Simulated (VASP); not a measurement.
# Tb2GeO (I4/mcm) in VASP: single point with PBE

Aim: the single point of Tb2GeO with PBE.

Program: VASP 6.6.1. These are calculated values, not measurements. Logs are shortened: lines on timing, memory, paths and dates and some standing lists are left out, and cuts for length are marked.

## Step 1: The cell of the first run

The structure is tetragonal, space group I4/mcm (No. 140). Conventional cell: a = 7.256 Å, b = 7.256 Å, c = 5.891 Å, α = 90.00°, β = 90.00°, γ = 90.00°. Within 2.9 Å of Tb (site symmetry m2m) lie 2 O at 2.20 Å. Ge (site symmetry 422) has 2 Ge at 2.95 Å and 8 Tb at 3.10 Å and 4 O at 3.63 Å within 3.9 Å. Within 3.0 Å of O (site symmetry -42m) lie 4 Tb at 2.20 Å and 2 O at 2.95 Å.

## Step 2: Single point, PBE (19.38 Å³/atom)

File INCAR:

```
SYSTEM = Tb2GeO
ALGO = Normal
EDIFF = 1E-6
ENCUT = 600
GGA = PE
GGA_COMPAT = .False.
ISIF = 2
ISMEAR = 0
LASPH = .True.
LCHARG = .True.
LELF = .True.
LMAXMIX = 6
LREAL = .False.
LVHAR = .True.
LWAVE = .False.
NBANDS = 48
NELM = 200
PREC = Accurate
SIGMA = 0.1
```

File KPOINTS:

```
k-points
0
Gamma
  8 8 8
  0 0 0
```

File POSCAR:

```
Tb2GeO
1.0
   -3.6278100358      3.6278100358      2.9452709106
    3.6278100358     -3.6278100358      2.9452709106
    3.6278100358      3.6278100358     -2.9452709106
Tb Ge O
4 2 2
Direct
    0.6592162842      0.1592162842      0.8184325685
    0.3407837158      0.8407837158      0.1815674315
    0.1592162842      0.3407837158      0.5000000000
    0.8407837158      0.6592162842      0.5000000000
    0.7500000000      0.7500000000      0.0000000000
    0.2500000000      0.2500000000      0.0000000000
    0.7500000000      0.2500000000      0.5000000000
    0.2500000000      0.7500000000      0.5000000000
```

Potentials or basis: VASP PAW PBE potentials, release 64 (Tb_3, Ge_d, O), 4f in core.

Command:

```sh
$ cat potpaw_PBE.64/Tb_3/POTCAR potpaw_PBE.64/Ge_d/POTCAR potpaw_PBE.64/O/POTCAR > POTCAR
$ mpirun -np 1 vasp_std > vasp.out
```

OUTCAR:

```text
SYSTEM = Tb2GeO
   EDIFF = 1E-6
   ENCUT = 600
   GGA = PE
   ISIF = 2
   ISMEAR = 0
   LASPH = .True.
   LREAL = .False.
   NELM = 200
   PREC = Accurate

 ion  position               nearest neighbor table
   1  0.659  0.159  0.818-   8 2.20   7 2.20   5 3.10   6 3.10   6 3.10   5 3.10   2 3.27   2 3.49
                             2 3.49   3 3.74   4 3.74   4 3.74   3 3.74
   2  0.341  0.841  0.182-   7 2.20   8 2.20   5 3.10   6 3.10   6 3.10   5 3.10   1 3.27   1 3.49
                             1 3.49   4 3.74   3 3.74   3 3.74   4 3.74
   3  0.159  0.341  0.500-   7 2.20   8 2.20   5 3.10   6 3.10   6 3.10   5 3.10   4 3.27   4 3.49
                             4 3.49   1 3.74   2 3.74   1 3.74   2 3.74
   4  0.841  0.659  0.500-   7 2.20   8 2.20   6 3.10   5 3.10   5 3.10   6 3.10   3 3.27   3 3.49
                             3 3.49   1 3.74   2 3.74   1 3.74   2 3.74
   5  0.750  0.750  0.000-   1 3.10   2 3.10   2 3.10   1 3.10   4 3.10   4 3.10   3 3.10   3 3.10

   6  0.250  0.250  0.000-   1 3.10   2 3.10   2 3.10   1 3.10   3 3.10   3 3.10   4 3.10   4 3.10

   7  0.750  0.250  0.500-   3 2.20   4 2.20   2 2.20   1 2.20
   8  0.250  0.750  0.500-   3 2.20   4 2.20   1 2.20   2 2.20

  LATTYP: Found a body centered tetragonal cell.
 ALAT       =     7.2556200716
 C/A-ratio  =     0.8118591882

  Lattice vectors:

 A1 = (  -3.6278100358,   3.6278100358,   2.9452709106)
 A2 = (   3.6278100358,  -3.6278100358,   2.9452709106)
 A3 = (   3.6278100358,   3.6278100358,  -2.9452709106)

Analysis of symmetry for initial positions (statically):
=====================================================================
 Subroutine PRICEL returns:
 Original cell was already a primitive cell.

 Routine SETGRP: Setting up the symmetry group for a
 body centered tetragonal supercell.

 Subroutine GETGRP returns: Found 16 space group operations
 (whereof  8 operations were pure point group operations)
 out of a pool of 16 trial point group operations.

The static configuration has the point symmetry C_4h.
 The point group associated with its full space group is D_4h.

Analysis of symmetry for dynamics (positions and initial velocities):
=====================================================================
 Subroutine PRICEL returns:
 Original cell was already a primitive cell.

 Routine SETGRP: Setting up the symmetry group for a
 body centered tetragonal supercell.

 Subroutine GETGRP returns: Found 16 space group operations
 (whereof  8 operations were pure point group operations)
 out of a pool of 16 trial point group operations.

The dynamic configuration has the point symmetry C_4h.
 The point group associated with its full space group is D_4h.

 Subroutine INISYM returns: Found 16 space group operations
 (whereof  8 operations are pure point group operations),
 and found     1 'primitive' translations

----------------------------------------------------------------------------------------

                                     Primitive cell

  volume of cell :     155.0509

  direct lattice vectors                    reciprocal lattice vectors
    -3.627810036  3.627810036  2.945270911     0.000000000  0.137824196  0.169763670
     3.627810036 -3.627810036  2.945270911     0.137824196  0.000000000  0.169763670
     3.627810036  3.627810036 -2.945270911     0.137824196  0.137824196  0.000000000

  length of vectors
     5.915795132  5.915795132  5.915795132     0.218666899  0.218666899  0.194912847

  position of ions in fractional coordinates (direct lattice)
     0.659216284  0.159216284  0.818432569
     0.340783716  0.840783716  0.181567431
     0.159216284  0.340783716  0.500000000
     0.840783716  0.659216284  0.500000000
     0.750000000  0.750000000  0.000000000
     0.250000000  0.250000000  0.000000000
     0.750000000  0.250000000  0.500000000
     0.250000000  0.750000000  0.500000000

  ion indices of the primitive-cell ions
   primitive index   ion index
                 1           1
                 2           2
                 3           3
                 4           4
                 5           5
                 6           6
                 7           7
                 8           8

----------------------------------------------------------------------------------------

 KPOINTS: k-points

Automatic generation of k-mesh.
 Grid dimensions read from file:
 generate k-points for:    8    8    8

 Generating k-lattice:

  Cartesian coordinates                     Fractional coordinates (reciprocal lattice)
     0.000000000  0.017228024  0.021220459     0.125000000  0.000000000 -0.000000000
     0.017228024  0.000000000  0.021220459     0.000000000  0.125000000 -0.000000000
     0.017228024  0.017228024  0.000000000     0.000000000  0.000000000  0.125000000

  Length of vectors
     0.027333362  0.027333362  0.024364106

  Shift w.r.t. Gamma in fractional coordinates (k-lattice)
     0.000000000  0.000000000  0.000000000

 Subroutine IBZKPT returns following result:
 ===========================================

 Found     59 irreducible k-points:

 Following reciprocal coordinates:
            Coordinates               Weight
  0.000000  0.000000  0.000000      1.000000
  0.125000  0.000000  0.000000      8.000000
  0.250000  0.000000  0.000000      8.000000
  0.375000  0.000000  0.000000      8.000000
  0.500000  0.000000  0.000000      4.000000
  0.125000  0.125000  0.000000      8.000000
[... 16 lines left out ...]
  0.250000  0.125000  0.125000     16.000000
  0.375000  0.125000  0.125000      8.000000
 [... further k-points ...]
   k-points           NKPTS =     59   k-points in BZ     NKDIM =     59   number of bands    NBANDS=     48
   number of dos      NEDOS =    301   number of ions     NIONS =      8
   total plane-waves  NPLWV = 110592
   dimension x,y,z NGX =    48 NGY =   48 NGZ =   48
   dimension x,y,z NGXF=    96 NGYF=   96 NGZF=   96
   ions per type =               4   2   2
   NGX,Y,Z   is equivalent  to a cutoff of  13.49, 13.49, 13.49 a.u.
   NGXF,Y,Z  is equivalent  to a cutoff of  26.98, 26.98, 26.98 a.u.
 SYSTEM =  Tb2GeO
   PREC   = accura    normal or accurate (medium, high low for compatibility)
   ISTART =      0    job   : 0-new  1-cont  2-samecut
   ICHARG =      2    charge: 1-file 2-atom 10-const
   ISPIN  =      1    spin polarized calculation?
   LNONCOLLINEAR =      F non collinear calculations
   LSORBIT =      F    spin-orbit coupling
   LASPH  =      T    aspherical Exc in radial PAW
   ENCUT  =  600.0 eV  44.10 Ry    6.64 a.u.  11.82 11.82 11.82*2*pi/ulx,y,z
   NELM   =    200;   NELMIN=  2; NELMDL= -5     # of ELM steps
   EDIFF  = 0.1E-05   stopping-criterion for ELM
   LREAL  =      F    real-space projection
   EDIFFG = 0.1E-04   stopping-criterion for IOM
   NSW    =      0    number of steps for IOM
   IBRION =     -1    ionic relax: 0-MD 1-quasi-New 2-CG
   NFREE  =      0    steps in history (QN), initial steepest desc. (CG)
   ISIF   =      2    stress and relaxation
   ISYM   =      2    0-nonsym 1-usesym 2-fastsym
   POTIM  = 0.5000    time-step for ionic-motion
   TEBEG  =    0.0;   TEEND  =   0.0 temperature during run
   PSTRESS=    0.0 pullay stress
   NELECT =      76.0000    total number of electrons
   NUPDOWN=      -1.0000    fix difference up-down
   EMIN   =  10.00;   EMAX   =-10.00  energy-range for DOS
   EFERMI =   0.00;   METHOD = LEGACY
   ISMEAR =     0;   SIGMA  =   0.10  broadening in eV -4-tet -1-fermi 0-gaus
   EFERMI_NEDOS =   21; number of points for ismear=-14 and -15
   IALGO  =     38    algorithm
   IMIX   =      4    mixing-type and parameters
     AMIX     =   0.40;   BMIX     =  1.00
     AMIX_MAG =   1.60;   BMIX_MAG =  1.00
  volume/ion in A,a.u.               =      19.38       130.79
  Fermi-wavevector in a.u.,A,eV,Ry     =   1.290787  2.439234 22.669090  1.666131
  Thomas-Fermi vector in A             =   2.422597
   LORBIT       =      0    0 simple, 1 ext, 2 COOP (PROOUT), +10 PAW based schemes
   GGA     = PE    functional components
   LHFCALC =     F    Hartree Fock is set to
   AEXX    =    0.0000 exact exchange contribution
   IVDW    =     0    specifies the selected vdW correction
   LEPSILON=     F    determine dielectric tensor
   LRPA    =     F    only Hartree local field effects (RPA)
 non-spin polarized calculation
 Gauss-broadening in eV      SIGMA  =   0.10
  energy-cutoff  :      600.00
  volume of cell :      155.05
 maximum number of plane-waves:      5200
   NGX = 23   NGY = 23   NGZ = 23

 number of electron      75.9999994 magnetization

 Free energy of the ion-electron system (eV)
  ---------------------------------------------------
  ext. energy  EPLUGINS =         0.00000000
  ---------------------------------------------------
  free energy    TOTEN  =       -51.82146894 eV

  energy without entropy =      -51.79001048  energy(sigma->0) =      -51.80573971

 E-fermi :   5.5230     XC(G=0): -10.8860

 val. band max:        5.5196095860   @ k =   0.3750   0.2500   0.0000
 cond. band min:       5.5271136666   @ k =  -0.1250   0.5000   0.1250
 fundamental gap:      0.0075040806
 Fermi energy:         5.5229553759

 k-point     1 :       0.0000    0.0000    0.0000
  band No.  band energies     occupation
      1     -18.7661      2.00000
      2     -18.6620      2.00000
      3     -18.6159      2.00000
      4     -18.6159      2.00000
      5     -18.5690      2.00000
      6     -18.5690      2.00000
[... 40 lines left out ...]
     47       8.7386      0.00000
     48       9.2512      0.00000

 k-point     2 :       0.1250    0.0000    0.0000
  band No.  band energies     occupation
      1     -18.7543      2.00000
      2     -18.6581      2.00000
      3     -18.6149      2.00000
      4     -18.6134      2.00000
      5     -18.5763      2.00000
      6     -18.5712      2.00000
[... 1114 lines left out ...]
 k-point    24 :       0.3750    0.1250    0.1250
  band No.  band energies     occupation
      1     -18.7134      2.00000
      2     -18.7134      2.00000
      3     -18.6098      2.00000
      4     -18.6098      2.00000
      5     -18.5988      2.00000
      6     -18.5988      2.00000
[... 40 lines left out ...]
     47       8.8941      0.00000
     48       8.8942      0.00000

 [... further k-points ...]

------------------------ aborting loop because EDIFF is reached ----------------------------------------

  FORCE on cell =-STRESS in cart. coord.  units (eV):
  Direction    XX          YY          ZZ          XY          YZ          ZX
  --------------------------------------------------------------------------------------
  -------------------------------------------------------------------------------------
  Total        6.0910731      6.0910731      6.3879605      0.0000000     -0.0000000      0.0000000
  in kB       62.9404840     62.9404840     66.0082911      0.0000000     -0.0000000      0.0000000
  external PRESSURE =      63.9630864 kB  Pullay stress =       0.0000000 kB

 VOLUME and BASIS-vectors are now :
 -----------------------------------------------------------------------------
  energy-cutoff  :      600.00
  volume of cell :      155.05
      direct lattice vectors                 reciprocal lattice vectors
    -3.627810036  3.627810036  2.945270911     0.000000000  0.137824196  0.169763670
     3.627810036 -3.627810036  2.945270911     0.137824196  0.000000000  0.169763670
     3.627810036  3.627810036 -2.945270911     0.137824196  0.137824196  0.000000000

 POSITION                                       TOTAL-FORCE (eV/Angst)
 -----------------------------------------------------------------------------------
      1.15521      4.78302     -0.00000         0.110281      0.110281      0.000000
      2.47260     -1.15521      2.94527        -0.110281     -0.110281      0.000000
      2.47260      1.15521      0.00000        -0.110281      0.110281     -0.000000
      1.15521      2.47260      2.94527         0.110281     -0.110281     -0.000000
      0.00000      0.00000      4.41791         0.000000      0.000000      0.000000
      0.00000      0.00000      1.47264         0.000000      0.000000      0.000000
     -0.00000      3.62781      1.47264        -0.000000      0.000000      0.000000
      3.62781     -0.00000      1.47264        -0.000000      0.000000      0.000000
 -----------------------------------------------------------------------------------
    total drift:                               -0.000000      0.000000     -0.000000

  FREE ENERGIE OF THE ION-ELECTRON SYSTEM (eV)
  ---------------------------------------------------
  free  energy   TOTEN  =       -51.8214689437 eV

  energy  without entropy=      -51.7900104822  energy(sigma->0) =      -51.80573971
```

It took 5.5 min on 1 thread of Intel Xeon 6975P-C (Granite Rapids), shared host; peak memory 0.64 GiB.

Results:

| Quantity | Value |
| --- | --- |
| Free energy | -51.8215 eV |
| Pressure | 6.4 GPa |
| Largest force | 0.156 eV/Å |
| Band gap on the k mesh | zero (bands 38 and 39 overlap by 0.14 eV) |

Forces on the atoms (eV/Å):
```
Tb   0.110  0.110  0.000
Tb  -0.110 -0.110  0.000
Tb  -0.110  0.110  0.000
Tb   0.110 -0.110  0.000
Ge   0.000  0.000  0.000
Ge   0.000  0.000  0.000
O    0.000  0.000  0.000
O    0.000  0.000  0.000
```

Caveat: the cell stands under pressure; spin-orbit coupling is left out, which moves the levels of the heavy elements; the 4f electrons are frozen in the core, so they carry no moment and show no levels; the run has no spin polarisation.
